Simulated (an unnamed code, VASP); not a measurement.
## One calculation of Au, two programs

The input INCAR:

```
PREC = Accurate
ENCUT = 600
EDIFF = 1E-6
ISMEAR = 0
SIGMA = 0.1
LREAL = False
LASPH = True
NELM = 100
ALGO = Normal
ISIF = 3
LWAVE = False
LCHARG = False
GGA = CA
IBRION = 2
NSW = 100
EDIFFG = -0.002
```

File KPOINTS:

```
Automatic mesh
0
Gamma
  14 14 14
```

The input POSCAR:

```
Au
1.0
    0.0000000000      2.0585000000      2.0585000000
    2.0585000000      0.0000000000      2.0585000000
    2.0585000000      2.0585000000      0.0000000000
Au
1
Direct
    0.0000000000      0.0000000000      0.0000000000
```

Input for the unnamed code:

```yaml
crystal:
  lattice:
    - [0.0, 2.0585, 2.0585]
    - [2.0585, 0.0, 2.0585]
    - [2.0585, 2.0585, 0.0]
  atoms:
    - { symbol: Au, position: [0.0, 0.0, 0.0] }
basis:
  ecutwfc: 420
kpoints:
  mp_grid: { grid: [14, 14, 14] }
hamiltonian:
  xc: lda
  pseudopotentials: { kind: paw, paw: { folder: soft_1 } }
scf:
  occupations: { method: gaussian, width: 0.1 }
output:
  forces: true
  stress: true
  eigenvalues: true
  write_density: true
  write_potential: true
  elf: true
  volumetric_format: npy
relax:
  adjacent_minimum: "off"
  f_tol: 0.002
  max_steps: 80
  cell: { stress_tol: 0.02 }
```

Alike in both runs: task relaxation of cell and atoms; functional LDA; k mesh 14 × 14 × 14; occupations gaussian, width 0.1 eV; no spin polarisation.

|  | VASP | unnamed code |
| --- | --- | --- |
| version | VASP 6.6.1 | unnamed code |
| potentials or method | VASP PAW LDA potentials, release 64 (Au), cutoff 600 eV | scalar-relativistic, plane waves, PAW |
| valence electrons in the cell | 11 | 19 |

VASP gave:

| Quantity | Value |
| --- | --- |
| gap on the k mesh at the Fermi level, each at its own relaxed structure (eV) | none |
| relaxed volume (Å³/atom) | 16.63 |
| relaxed cell length with the largest relative difference (Å) | 2.865 |

Which values does the unnamed code return?

gap on the k mesh at the Fermi level, each at its own relaxed structure (eV): none; relaxed volume (Å³/atom): 16.58; relaxed cell length with the largest relative difference (Å): 2.862.

LDA's correlation is that of Perdew and Zunger in VASP and of Perdew and Wang (1992) in the unnamed code. A gap of «none» marks a metal or a gap that the smearing closes. VASP's potentials hold 11 valence electrons a cell and the unnamed code's 19, so a difference there can come from the potentials and not from the codes.

Spin-orbit coupling is off throughout.

Time and hardware:

- unnamed code: 2.8 s of wall time on 4 threads of an Arm Neoverse V1, started by `dft run input.yaml --threads 4 --pin off --max-ram 10240MiB --backend cpu --events-out ev --progress --plain --runs-dir out`.

Each time is that of a single run on a shared host, so it is rough. The unnamed code's time covers its whole relaxation, of 5 steps. The unnamed code was a development build. These times show the scale of the cost.
